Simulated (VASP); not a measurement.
# BaZn3 (Pm-3m) in VASP: relaxation of cell and atoms with PBE

Aim: the relaxation of cell and atoms of BaZn3 with PBE.

Program: VASP 6.6.1. These are calculated values, not measurements. Logs are shortened: lines on timing, memory, paths and dates and some standing lists are left out, and cuts for length are marked.

## 1. The cell of the first run

It takes space group Pm-3m (No. 221, cubic). Conventional cell: a = 4.786 Å, b = 4.786 Å, c = 4.786 Å, α = 90.00°, β = 90.00°, γ = 90.00°. Ba (site symmetry m-3m) has 12 Zn at 3.38 Å within 4.4 Å. Zn (site symmetry 4/mmm) has 4 Ba at 3.38 Å and 8 Zn at 3.38 Å within 4.4 Å.

## 2. Relaxation of cell and atoms, PBE

INCAR

```
SYSTEM = BaZn3
  PREC = Accurate
  ENCUT = 600
  EDIFF = 1E-6
  ISMEAR = 0
  SIGMA = 0.1
  LREAL = .False.
  LASPH = .True.
  NELM = 80
  ALGO = Fast
  ISIF = 3
  LWAVE = .False.
  LCHARG = .False.
  GGA = PE
  IBRION = 2
  NSW = 100
  EDIFFG = -0.01
```

KPOINTS

```
Automatic mesh
0
Gamma
  10 10 10
  0 0 0
```

POSCAR

```
BaZn3
1.0
    4.7859275171      0.0000000000      0.0000000000
    0.0000000000      4.7859275171      0.0000000000
    0.0000000000      0.0000000000      4.7859275171
Ba Zn
1 3
Direct
    0.0000000000      0.0000000000      0.0000000000
    0.0000000000      0.5000000000      0.5000000000
    0.5000000000      0.0000000000      0.5000000000
    0.5000000000      0.5000000000      0.0000000000
```

Potentials or basis: VASP PAW PBE potentials, release 64 (Ba_sv, Zn).

On the command line:

```sh
cat potpaw_PBE.64/Ba_sv/POTCAR potpaw_PBE.64/Zn/POTCAR > POTCAR
mpirun -np 1 vasp_std > vasp.out
```

OUTCAR:

```text
SYSTEM = BaZn3
   PREC = Accurate
   ENCUT = 600
   EDIFF = 1E-6
   ISMEAR = 0
   LREAL = .False.
   LASPH = .True.
   NELM = 80
   ISIF = 3
   GGA = PE
   IBRION = 2
   NSW = 100
   EDIFFG = -0.01

 ion  position               nearest neighbor table
   1  0.000  0.000  0.000-   2 3.38   3 3.38   4 3.38   2 3.38   3 3.38   2 3.38   4 3.38   2 3.38
                             3 3.38   4 3.38   3 3.38   4 3.38
   2  0.000  0.500  0.500-   1 3.38   1 3.38   1 3.38   1 3.38
   3  0.500  0.000  0.500-   1 3.38   1 3.38   1 3.38   1 3.38
   4  0.500  0.500  0.000-   1 3.38   1 3.38   1 3.38   1 3.38

  LATTYP: Found a simple cubic cell.
 ALAT       =     4.7859275171

  Lattice vectors:

 A1 = (   4.7859275171,   0.0000000000,   0.0000000000)
 A2 = (   0.0000000000,   4.7859275171,   0.0000000000)
 A3 = (   0.0000000000,   0.0000000000,   4.7859275171)

Analysis of symmetry for initial positions (statically):
=====================================================================
 Subroutine PRICEL returns:
 Original cell was already a primitive cell.

 Routine SETGRP: Setting up the symmetry group for a
 simple cubic supercell.

 Subroutine GETGRP returns: Found 48 space group operations
 (whereof 48 operations were pure point group operations)
 out of a pool of 48 trial point group operations.

The static configuration has the point symmetry O_h .

Analysis of symmetry for dynamics (positions and initial velocities):
=====================================================================
 Subroutine PRICEL returns:
 Original cell was already a primitive cell.

 Routine SETGRP: Setting up the symmetry group for a
 simple cubic supercell.

 Subroutine GETGRP returns: Found 48 space group operations
 (whereof 48 operations were pure point group operations)
 out of a pool of 48 trial point group operations.

The dynamic configuration has the point symmetry O_h .

 Subroutine INISYM returns: Found 48 space group operations
 (whereof 48 operations are pure point group operations),
 and found     1 'primitive' translations

----------------------------------------------------------------------------------------

                                     Primitive cell

  volume of cell :     109.6222

  direct lattice vectors                    reciprocal lattice vectors
     4.785927517  0.000000000  0.000000000     0.208945914  0.000000000  0.000000000
     0.000000000  4.785927517  0.000000000     0.000000000  0.208945914  0.000000000
     0.000000000  0.000000000  4.785927517     0.000000000  0.000000000  0.208945914

  length of vectors
     4.785927517  4.785927517  4.785927517     0.208945914  0.208945914  0.208945914

  position of ions in fractional coordinates (direct lattice)
     0.000000000  0.000000000  0.000000000
     0.000000000  0.500000000  0.500000000
     0.500000000  0.000000000  0.500000000
     0.500000000  0.500000000  0.000000000

  ion indices of the primitive-cell ions
   primitive index   ion index
                 1           1
                 2           2
                 3           3
                 4           4

----------------------------------------------------------------------------------------

 KPOINTS: Automatic mesh

Automatic generation of k-mesh.
 Grid dimensions read from file:
 generate k-points for:   10   10   10

 Generating k-lattice:

  Cartesian coordinates                     Fractional coordinates (reciprocal lattice)
     0.020894591  0.000000000  0.000000000     0.100000000  0.000000000  0.000000000
     0.000000000  0.020894591  0.000000000     0.000000000  0.100000000  0.000000000
     0.000000000  0.000000000  0.020894591     0.000000000  0.000000000  0.100000000

  Length of vectors
     0.020894591  0.020894591  0.020894591

  Shift w.r.t. Gamma in fractional coordinates (k-lattice)
     0.000000000  0.000000000  0.000000000

 Subroutine IBZKPT returns following result:
 ===========================================

 Found     56 irreducible k-points:

 Following reciprocal coordinates:
            Coordinates               Weight
  0.000000  0.000000  0.000000      1.000000
  0.100000  0.000000  0.000000      6.000000
  0.200000  0.000000  0.000000      6.000000
  0.300000  0.000000  0.000000      6.000000
  0.400000  0.000000  0.000000      6.000000
  0.500000  0.000000  0.000000      3.000000
[... 16 lines left out ...]
  0.200000  0.100000  0.100000     24.000000
  0.300000  0.100000  0.100000     24.000000
 [... further k-points ...]
   k-points           NKPTS =     56   k-points in BZ     NKDIM =     56   number of bands    NBANDS=     27
   number of dos      NEDOS =    301   number of ions     NIONS =      4
   total plane-waves  NPLWV =  64000
   dimension x,y,z NGX =    40 NGY =   40 NGZ =   40
   dimension x,y,z NGXF=    80 NGYF=   80 NGZF=   80
   ions per type =               1   3
   NGX,Y,Z   is equivalent  to a cutoff of  13.89, 13.89, 13.89 a.u.
   NGXF,Y,Z  is equivalent  to a cutoff of  27.79, 27.79, 27.79 a.u.
 SYSTEM =  BaZn3
   PREC   = accura    normal or accurate (medium, high low for compatibility)
   ISTART =      0    job   : 0-new  1-cont  2-samecut
   ICHARG =      2    charge: 1-file 2-atom 10-const
   ISPIN  =      1    spin polarized calculation?
   LNONCOLLINEAR =      F non collinear calculations
   LSORBIT =      F    spin-orbit coupling
   LASPH  =      T    aspherical Exc in radial PAW
   ENCUT  =  600.0 eV  44.10 Ry    6.64 a.u.   9.56  9.56  9.56*2*pi/ulx,y,z
   NELM   =     80;   NELMIN=  2; NELMDL= -5     # of ELM steps
   EDIFF  = 0.1E-05   stopping-criterion for ELM
   LREAL  =      F    real-space projection
   EDIFFG = -.1E-01   stopping-criterion for IOM
   NSW    =    100    number of steps for IOM
   IBRION =      2    ionic relax: 0-MD 1-quasi-New 2-CG
   NFREE  =      1    steps in history (QN), initial steepest desc. (CG)
   ISIF   =      3    stress and relaxation
   ISYM   =      2    0-nonsym 1-usesym 2-fastsym
   POTIM  = 0.5000    time-step for ionic-motion
   TEBEG  =    0.0;   TEEND  =   0.0 temperature during run
   PSTRESS=    0.0 pullay stress
   NELECT =      46.0000    total number of electrons
   NUPDOWN=      -1.0000    fix difference up-down
   EMIN   =  10.00;   EMAX   =-10.00  energy-range for DOS
   EFERMI =   0.00;   METHOD = LEGACY
   ISMEAR =     0;   SIGMA  =   0.10  broadening in eV -4-tet -1-fermi 0-gaus
   EFERMI_NEDOS =   21; number of points for ismear=-14 and -15
   IALGO  =     68    algorithm
   IMIX   =      4    mixing-type and parameters
     AMIX     =   0.40;   BMIX     =  1.00
     AMIX_MAG =   1.60;   BMIX_MAG =  1.00
  volume/ion in A,a.u.               =      27.41       184.94
  Fermi-wavevector in a.u.,A,eV,Ry     =   1.225635  2.316115 20.438431  1.502182
  Thomas-Fermi vector in A             =   2.360666
   LORBIT       =      0    0 simple, 1 ext, 2 COOP (PROOUT), +10 PAW based schemes
   GGA     = PE    functional components
   LHFCALC =     F    Hartree Fock is set to
   AEXX    =    0.0000 exact exchange contribution
   IVDW    =     0    specifies the selected vdW correction
   LEPSILON=     F    determine dielectric tensor
   LRPA    =     F    only Hartree local field effects (RPA)
 conjugate gradient relaxation of ions
 non-spin polarized calculation
 RMM-DIIS sequential band-by-band and
 Gauss-broadening in eV      SIGMA  =   0.10
  energy-cutoff  :      600.00
  volume of cell :      109.62
 maximum number of plane-waves:      3743
 NGX is ok and might be reduce to    40

 number of electron      45.9999964 magnetization

 Free energy of the ion-electron system (eV)
  ---------------------------------------------------
  ext. energy  EPLUGINS =         0.00000000
  ---------------------------------------------------
  free energy    TOTEN  =        -4.88259054 eV

  energy without entropy =       -4.85972940  energy(sigma->0) =       -4.87115997

 E-fermi :   1.7570     XC(G=0):  -9.2890

 val. band max:        1.7563896010   @ k =   0.5000   0.1000   0.0000
 cond. band min:       1.7596072005   @ k =   0.5000   0.5000   0.4000
 fundamental gap:      0.0032175995
 Fermi energy:         1.7569809552

 k-point     1 :       0.0000    0.0000    0.0000
  band No.  band energies     occupation
      1     -26.1523      2.00000
      2     -11.4170      2.00000
      3     -11.4170      2.00000
      4     -11.4170      2.00000
      5      -5.4533      2.00000
      6      -5.4533      2.00000
[... 19 lines left out ...]
     26       5.2475      0.00000
     27       5.2484      0.00000

 k-point     2 :       0.1000    0.0000    0.0000
  band No.  band energies     occupation
      1     -26.1516      2.00000
      2     -11.4414      2.00000
      3     -11.4162      2.00000
      4     -11.4162      2.00000
      5      -5.4498      2.00000
      6      -5.4454      2.00000
[... 19 lines left out ...]
     26       4.9877      0.00000
     27       5.2332      0.00000

 k-point     3 :       0.2000    0.0000    0.0000
  band No.  band energies     occupation
      1     -26.1496      2.00000
      2     -11.5037      2.00000
      3     -11.4140      2.00000
      4     -11.4140      2.00000
      5      -5.4397      2.00000
      6      -5.4261      2.00000
[... 19 lines left out ...]
     26       3.9956      0.00000
     27       4.7375      0.00000

 k-point     4 :       0.3000    0.0000    0.0000
  band No.  band energies     occupation
      1     -26.1472      2.00000
      2     -11.5781      2.00000
      3     -11.4113      2.00000
      4     -11.4113      2.00000
      5      -5.4249      2.00000
      6      -5.4019      2.00000
[... 19 lines left out ...]
     26       3.5149      0.00000
     27       4.7242      0.00000
[... 516 lines left out ...]
      4     -11.4346      2.00000
      5      -5.4411      2.00000
      6      -5.4411      2.00000
[... 19 lines left out ...]
     26       4.2494      0.00000
     27       4.2502      0.00000

 k-point    23 :       0.2000    0.1000    0.1000
  band No.  band energies     occupation
      1     -26.1482      2.00000
      2     -11.5004      2.00000
      3     -11.4380      2.00000
      4     -11.4314      2.00000
      5      -5.4286      2.00000
      6      -5.4267      2.00000
[... 19 lines left out ...]
     26       3.8357      0.00000
     27       3.9470      0.00000

 k-point    24 :       0.3000    0.1000    0.1000
  band No.  band energies     occupation
      1     -26.1458      2.00000
      2     -11.5715      2.00000
      3     -11.4346      2.00000
      4     -11.4274      2.00000
      5      -5.4139      2.00000
      6      -5.3992      2.00000
[... 19 lines left out ...]
     26       3.5539      0.00000
     27       4.0075      0.00000

 [... further k-points ...]

------------------------ aborting loop because EDIFF is reached ----------------------------------------

  FORCE on cell =-STRESS in cart. coord.  units (eV):
  Direction    XX          YY          ZZ          XY          YZ          ZX
  --------------------------------------------------------------------------------------
  -------------------------------------------------------------------------------------
  Total        0.0061592      0.0061592      0.0061592      0.0000000      0.0000000     -0.0000000
  in kB        0.0900197      0.0900197      0.0900197      0.0000000      0.0000000     -0.0000000
  external PRESSURE =       0.0900197 kB  Pullay stress =       0.0000000 kB

 VOLUME and BASIS-vectors are now :
 -----------------------------------------------------------------------------
  energy-cutoff  :      600.00
  volume of cell :      109.62
      direct lattice vectors                 reciprocal lattice vectors
     4.785927517  0.000000000  0.000000000     0.208945914  0.000000000  0.000000000
     0.000000000  4.785927517  0.000000000     0.000000000  0.208945914  0.000000000
     0.000000000  0.000000000  4.785927517     0.000000000  0.000000000  0.208945914

 POSITION                                       TOTAL-FORCE (eV/Angst)
 -----------------------------------------------------------------------------------
      0.00000      0.00000      0.00000         0.000000      0.000000      0.000000
      0.00000      2.39296      2.39296         0.000000      0.000000      0.000000
      2.39296      0.00000      2.39296         0.000000      0.000000      0.000000
      2.39296      2.39296      0.00000         0.000000      0.000000      0.000000
 -----------------------------------------------------------------------------------
    total drift:                               -0.000000     -0.000000     -0.000000

  FREE ENERGIE OF THE ION-ELECTRON SYSTEM (eV)
  ---------------------------------------------------
  free  energy   TOTEN  =        -4.8825905374 eV

  energy  without entropy=       -4.8597293971  energy(sigma->0) =       -4.87115997

 reached required accuracy - stopping structural energy minimisation
```

It took 3.7 min on 1 thread of AMD EPYC 9R14 (Zen 4), shared host; peak memory 0.34 GiB.

What came out:

```yaml
Free_energy: -4.8826 eV
Pressure_after_relaxing: 0.0 GPa
Band_gap_on_the_k_mesh: zero (bands 23 and 24 overlap by 1.04 eV)
```

Final structure:
```yaml
crystal:
  lattice:
    - [4.78593, 0.00000, 0.00000]
    - [0.00000, 4.78593, 0.00000]
    - [0.00000, 0.00000, 4.78593]
  atoms:
    - { symbol: Ba, position: [0.00000, 0.00000, 0.00000] }
    - { symbol: Zn, position: [0.00000, 0.50000, 0.50000] }
    - { symbol: Zn, position: [0.50000, 0.00000, 0.50000] }
    - { symbol: Zn, position: [0.50000, 0.50000, 0.00000] }
```

Levels at points of the mesh, in eV from the Fermi level:
| k point | band 20 | band 21 | band 22 | band 23 | band 24 | band 25 | band 26 | band 27 |
| --- | --- | --- | --- | --- | --- | --- | --- | --- |
| (0.00, 0.00, 0.00) | -6.53 | -1.70 | -1.70 | 0.66 | 0.66 | 0.66 | 3.49 | 3.49 |
| (0.50, 0.00, 0.00) | -4.72 | -4.53 | -0.46 | 0.01 | 0.01 | 0.03 | 3.12 | 3.32 |
| (0.50, 0.50, 0.00) | -4.38 | -2.99 | -2.99 | -1.67 | 0.88 | 0.88 | 2.63 | 3.17 |
| (0.50, 0.50, 0.50) | -3.27 | -3.27 | -3.27 | -1.41 | 0.27 | 0.27 | 0.27 | 4.74 |

Caveat: the relaxation stopped at its first step, so nothing moved; spin-orbit coupling is left out, which moves the levels of the heavy elements.
